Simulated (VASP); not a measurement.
A run of VASP 6.6.1 is set up as follows.

INCAR

```
SYSTEM = KF
PREC = Accurate
ENCUT = 520
EDIFF = 1E-6
ISMEAR = 0
SIGMA = 0.05
LREAL = .False.
LASPH = .True.
NELM = 80
ALGO = Normal
ISIF = 2
LWAVE = .False.
LCHARG = .False.
GGA = PE
NBANDS = 15
```

Contents of KPOINTS:

```
Automatic mesh
0
Gamma
  8 8 8
  0 0 0
```

File POSCAR:

```
KF
1.0
    0.0000000000      2.7105354767      2.9138256375
    2.8054042184      0.0000000000      2.9138256375
    2.8054042184      2.7105354767      0.0000000000
K F
1 1
Direct
    0.0000000000      0.0000000000      0.0000000000
    0.5000000000      0.5000000000      0.5000000000
```

Potentials or basis: VASP PAW PBE potentials, release 64 (K_sv, F).

Run with:

```console
$ cat potpaw_PBE.64/K_sv/POTCAR potpaw_PBE.64/F/POTCAR > POTCAR
$ mpirun -np 1 vasp_std > vasp.out
```

Task: Predict the band gap on the k mesh.

Result: 5.41 eV.

Task: Predict the pressure.

Result: -2.2 GPa.

Stress tensor (GPa, compression positive):
```
-2.36  0.00  0.00
 0.00 -1.34  0.00
 0.00  0.00 -2.99
```

Caveat: the cell differs from its parent crystal (normal strain along x +0.0350, normal strain along z +0.0750). A k mesh can miss the band edges.

Run time: the PBE single point behind this (2 atoms in its input) took 92 s of wall time on one MPI rank of Intel Xeon Platinum 8259CL (Skylake/Cascade Lake). The host was shared with other jobs.
